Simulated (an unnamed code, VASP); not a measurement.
# SiO2 in VASP and in the unnamed code

```
Si O
1.0
     3.99726    2.30782    2.62076
    -3.99726    2.30782    2.62076
     0.00000   -4.61564    2.62076
Si O
3 6
Direct
  0.71482 0.28518 0.50000
  0.50000 0.71482 0.28518
  0.28518 0.50000 0.71482
  0.30897 0.69103 0.50000
  0.50000 0.30897 0.69103
  0.69103 0.50000 0.30897
  0.00000 0.33361 0.66639
  0.66639 0.00000 0.33361
  0.33361 0.66639 0.00000
```

Alike in both runs: functional PBEsol; k mesh 6 × 6 × 6; occupations gaussian, width 0.02 eV; no spin polarisation.

The unnamed code relaxed the structure, and its values are those at the end. VASP's run is a single point on that final structure, the one shown.

|  | VASP | unnamed code |
| --- | --- | --- |
| version | VASP 6.6.1 | unnamed code |
| potentials or method | VASP PAW PBE potentials, release 64 (Si, O) | scalar-relativistic, plane waves, PAW |
| plane-wave cutoff (eV) | 600 | 420 |
| valence electrons in the cell | 48 | 48 |

VASP gave:

| Property | Result |
| --- | --- |
| gap on the k mesh at the Fermi level (eV) | 5.66 |
| least direct gap on the mesh (eV) | 5.66 |
| pressure (GPa) | 0.3 |
| rms of the force components (eV/Å) | 0.025 |

**Question.** Which values does the unnamed code return?

**Answer.** gap on the k mesh at the Fermi level (eV): 5.65; least direct gap on the mesh (eV): 5.65; pressure (GPa): 0.0; rms of the force components (eV/Å): 0.000.

VASP's potentials were made for PBE, not for PBEsol. The unnamed code's warnings: xc potential rough in thin density.

How long it took:

- unnamed code: 60 s of wall time on 2 threads of an Arm Neoverse V2, started by `dft run input.yaml --threads 2 --pin off --max-ram 5120MiB --backend cpu --events-out ev --progress --plain --runs-dir out`.

Each time is that of a single run on a shared host, so it is rough. The unnamed code's time covers its whole relaxation, of 7 steps. The unnamed code was a development build. These times show the scale of the cost.
